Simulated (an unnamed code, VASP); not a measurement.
## Hg in VASP and in the unnamed code

```
CELL_PARAMETERS angstrom
3.34860 0.00000 0.00000
-1.67430 2.89998 0.00000
0.00000 0.00000 5.72142
ATOMIC_POSITIONS crystal
Hg 0.66667 0.33333 0.75000
Hg 0.33333 0.66667 0.25000
```

Alike in both runs: task single point; functional PBE; dispersion D3(BJ); k mesh 18 × 18 × 10; occupations gaussian, width 0.15 eV; no spin polarisation.

```csv
,VASP,unnamed code
version,VASP 6.6.1,unnamed code
potentials or method,"VASP PAW PBE potentials, release 64 (Hg)","scalar-relativistic, plane waves, PAW"
plane-wave cutoff (eV),520,420
valence electrons in the cell,24,40
```

The unnamed code gave:

- gap on the k mesh at the Fermi level (eV): none
- pressure (GPa): -0.9
- traceless stress, the component that is largest in VASP (GPa): -0.76

Problem. Estimate VASP's values.

Solution. gap on the k mesh at the Fermi level (eV): none; pressure (GPa): -0.8; traceless stress, the component that is largest in VASP (GPa): -0.79.

A gap of «none» marks a metal or a gap that the smearing closes. VASP's potentials hold 24 valence electrons a cell and the unnamed code's 40, so a difference there can come from the potentials and not from the codes.

Spin-orbit coupling is off throughout.

Time and hardware:

|  | VASP | unnamed code |
| --- | --- | --- |
| wall time | not given | 9.9 s |
| run on | 1 core | 1 thread |
| processor | Intel Xeon 8259CL | Arm Neoverse V1 |
| launch command | `mpirun -np 1 vasp_std > vasp.out` | `dft run input.yaml --threads 1 --pin off --max-ram 2048MiB --backend cpu --events-out ev --progress --plain --runs-dir out` |

Each time is that of a single run on a shared host, so it is rough. A run may also have computed things that aren't shown. The unnamed code was a development build.
